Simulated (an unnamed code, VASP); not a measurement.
## N: VASP beside the unnamed code

```
N
1.0
     3.57926    0.00000    0.00000
    -1.78963    3.09973    0.00000
     0.00000    0.00000    7.64099
N
4
Cartesian
  0.0000 2.0665 2.4572
  0.0000 2.0665 1.3633
  1.7896 1.0332 6.2777
  1.7896 1.0332 5.1838
```

Alike in both runs: task single point; functional PBE-based screened hybrid with a share of 0.15 of exact exchange and HFSCREEN = 0.2078; k mesh 6 × 6 × 2; no spin polarisation.

```csv
,VASP,unnamed code
version,VASP 6.6.1,unnamed code
potentials or method,"VASP PAW PBE potentials, release 64 (N)",plane waves
plane-wave cutoff (eV),520,420
occupations,"gaussian, width 0.01 eV",fixed
valence electrons in the cell,20,20
```

```csv
,VASP,unnamed code,unnamed code less VASP
gap on the k mesh at the Fermi level (eV),8.40,8.46,+0.058
pressure (GPa),3.5,0.8,-2.69
"traceless stress, the component that is largest in VASP (GPa)",5.59,-0.27,-5.862
rms of the force components (eV/Å),1.236,0.013,-1.2232
```

VASP's potentials were made for PBE, not for PBE-based screened hybrid. Atom by atom the forces differ by 1.249 eV/Å (rms over components). The unnamed code's warnings: stress exchange threshold loose, stress scf threshold loose.

Noted on VASP's run: the standard files for N, O and F lose accuracy on very short bonds.

Cost of the runs:

|  | VASP | unnamed code |
| --- | --- | --- |
| wall time | not given | 14 s |
| run on | 1 core | 4 threads |
| processor | Intel Xeon Platinum 8259CL (Skylake/Cascade Lake) | Arm Neoverse N1 |
| launch command | `mpirun -np 1 vasp_std > vasp.out` | `dft run input.yaml --threads 4 --pin off --max-ram 4608MiB --backend cpu --events-out ev --progress --plain --runs-dir out` |

Each time is that of a single run on a shared host, so it is rough. A run may also have computed things that aren't shown. The unnamed code was a development build.
